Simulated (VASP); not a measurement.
# SiO2: relaxation of cell and atoms with LDA

Crystal: SiO2.

```
Si O
1.0
    -4.44076    4.44076    2.59884
     4.44076   -4.44076    2.59884
     4.44076    4.44076   -2.59884
Si O
4 8
Direct
  0.17694 0.17694 0.35387
  0.82306 0.17694 0.00000
  0.17694 0.82306 0.00000
  0.82306 0.82306 0.64613
  0.50000 0.50000 0.50000
  0.00000 0.50000 0.00000
  0.50000 0.00000 0.00000
  0.00000 0.00000 0.50000
  0.00000 0.20894 0.20894
  0.79106 0.00000 0.79106
  0.20894 0.00000 0.20894
  0.00000 0.79106 0.79106
```

| Item | Value |
| --- | --- |
| Program | VASP 6.6.1 |
| Task | relaxation of cell and atoms |
| Functional | LDA |
| Potentials or basis | VASP PAW LDA potentials, release 64 (Si, O) |
| Cutoff | 600 eV |
| k mesh | 6 × 6 × 6 |
| Occupations | gaussian, width 0.02 eV |
| Spin | no spin polarisation |
| Target pressure | 1 GPa |
| Dipole correction | no |
| Further INCAR settings | ALGO = Normal; EDIFF = 1e-06; IBRION = 2; EDIFFG = -0.008; NSW = 70; ISIF = 3 |

```
Relaxed volume                                             : 17.16 Å³/atom
Relaxed cell                                               : a = 6.803 Å, b = 6.803 Å, c = 6.803 Å, α = 98.44°, β = 98.44°, γ = 134.95°
Space group after relaxing (to 0.1 Å)                      : I4/mmm (No. 139)
Energy change on relaxing (the run minimises the enthalpy) : -0.7 meV/atom
Ionic steps                                                : 9
Pressure after relaxing                                    : 1.0 GPa
Largest force after relaxing                               : 0.004 eV/Å
Band gap on the k mesh                                     : 5.35 eV
```

Forces in eV/Å, atoms in the order of the input:
```
Si   0.003  0.003  0.000
Si   0.003 -0.003  0.000
Si  -0.003  0.003  0.000
Si  -0.003 -0.003  0.000
O    0.000  0.000  0.000
O    0.000  0.000  0.000
O    0.000  0.000  0.000
O    0.000  0.000  0.000
O   -0.002  0.000  0.000
O    0.000  0.002  0.000
O    0.000 -0.002  0.000
O    0.002  0.000  0.000
```

The path:
| step | energy change (eV) | largest force (eV/Å) | pressure (GPa) | volume (Å³) |
| --- | --- | --- | --- | --- |
| 1 | 0.0000 | 0.0614 | 1.72 | 205.00 |
| 2 | -0.0121 | 0.0727 | -0.03 | 207.29 |
| 3 | -0.0083 | 0.0195 | 0.98 | 205.95 |
| 4 | -0.0082 | 0.0202 | 1.00 | 205.93 |
| 5 | -0.0083 | 0.0451 | 0.98 | 205.94 |
| 6 | -0.0083 | 0.0356 | 0.98 | 205.94 |
| 7 | -0.0083 | 0.0299 | 0.98 | 205.92 |
| 8 | -0.0081 | 0.0119 | 0.97 | 205.88 |
| 9 | -0.0080 | 0.0038 | 0.97 | 205.86 |

Final structure:
```
Si O
1.0
    -4.44357    4.44357    2.60645
     4.44357   -4.44357    2.60645
     4.44357    4.44357   -2.60645
Si O
4 8
Cartesian
  1.5739 1.5739 0.0000
  -2.8697 2.8697 2.6064
  7.3133 1.5739 0.0000
  2.8697 2.8697 2.6064
  2.2218 2.2218 1.3032
  6.6654 2.2218 -1.3032
  2.2218 6.6654 -1.3032
  2.2218 2.2218 -1.3032
  1.8619 0.0000 0.0000
  4.4436 2.5817 2.6064
  0.0000 1.8619 0.0000
  2.5817 4.4436 2.6064
```

Levels at points of the mesh, in eV from the valence-band top:
```
           k point  band 30  band 31  band 32  band 33  band 34  band 35
(0.00, 0.00, 0.00)    -0.72    -0.02     0.00     5.35     8.24     8.47
(0.50, 0.00, 0.00)    -0.80    -0.60    -0.26     7.58     7.62     8.55
(0.50, 0.50, 0.00)    -0.41    -0.40    -0.26     6.47     6.89     8.58
(0.50, 0.50, 0.50)    -0.19     0.00     0.00     7.44     7.63     7.63
```

Wall time 30 min on 1 thread of Intel(R) Xeon(R) Platinum 8259CL CPU @ 2.50GHz (Skylake/Cascade Lake) (shared host), peak memory 0.44 GiB.

Caveat: the cell is relaxed towards a set pressure, so the run minimises the enthalpy, not the energy. A k mesh can miss the band edges.
